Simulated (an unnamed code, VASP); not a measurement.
**Cl in VASP and in the unnamed code**

```
Cl
1.0
    12.54903    0.00000    0.00000
     0.00000   12.54903    0.00000
     0.00000    0.00000    5.01127
Cl
16
Direct
  0.09680 0.17625 0.10917
  0.32375 0.59680 0.60917
  0.90320 0.82375 0.10917
  0.67625 0.40320 0.60917
  0.59680 0.32375 0.89083
  0.82375 0.90320 0.39083
  0.40320 0.67625 0.89083
  0.17625 0.09680 0.39083
  0.40320 0.32375 0.39083
  0.17625 0.90320 0.89083
  0.59680 0.67625 0.39083
  0.82375 0.09680 0.89083
  0.90320 0.17625 0.60917
  0.67625 0.59680 0.10917
  0.09680 0.82375 0.60917
  0.32375 0.40320 0.10917
```

Alike in both runs: functional r2SCAN; k mesh 2 × 2 × 6; occupations gaussian, width 0.02 eV; no spin polarisation.

The unnamed code relaxed the structure, and its values are those at the end. VASP's run is a single point on that final structure, the one shown.

|  | VASP | unnamed code |
| --- | --- | --- |
| version | VASP 6.6.1 | unnamed code |
| potentials or method | VASP PAW PBE potentials, release 64 (Cl) | scalar-relativistic, plane waves, PAW |
| plane-wave cutoff (eV) | 520 | 500 |
| valence electrons in the cell | 112 | 112 |

The unnamed code gave:

| Quantity | Value |
| --- | --- |
| gap on the k mesh at the Fermi level (eV) | 3.12 |
| least direct gap on the mesh (eV) | 3.13 |
| pressure (GPa) | 0.0 |
| rms of the force components (eV/Å) | 0.001 |

Question: Which values does VASP return?

Answer: gap on the k mesh at the Fermi level (eV): 3.15; least direct gap on the mesh (eV): 3.16; pressure (GPa): -0.3; rms of the force components (eV/Å): 0.116.

VASP's potentials were made for PBE, not for r2SCAN. With one functional, cell and mesh, what is left measures potentials, basis and numerics.
